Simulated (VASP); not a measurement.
Input of a VASP 6.6.1 run:

Contents of INCAR:

```
PREC = Accurate
ENCUT = 520
EDIFF = 1E-7
ISMEAR = -1
SIGMA = 0.05
LREAL = F
LASPH = T
NELM = 100
ALGO = Normal
ISIF = 2
LWAVE = F
LCHARG = F
GGA = PS
IVDW = 12
NBANDS = 14
```

KPOINTS

```
regular mesh
0
Gamma
  11 11 6
```

POSCAR

```
Re
1.0
    2.7323914333      0.0000000000      0.0000000000
   -1.3661957166      2.3663203943      0.0000000000
    0.0000000000      0.0000000000      4.4144336018
Re
2
Direct
    0.6666666667      0.3333333333      0.7500000000
    0.3333333333      0.6666666667      0.2500000000
```

Potentials or basis: VASP PAW PBE potentials, release 64 (Re).

Run with:

```console
$ cat potpaw_PBE.64/Re/POTCAR > POTCAR
$ mpirun -np 1 vasp_std > vasp.out
```

(1) Predict the dispersion energy per atom.

(2) Predict the band gap on the k mesh.

Answers

(1) -0.708 eV.

(2) zero (bands 7 and 8 overlap by 3.24 eV).

Caveat: spin-orbit coupling is left out, which moves the levels of the heavy elements.

Time and hardware: the PBEsol+D3(BJ) single point behind this (2 atoms in its input) needed 20 s of wall time on one MPI rank of AMD EPYC 7R13 (Zen 3). The host was shared with other jobs.
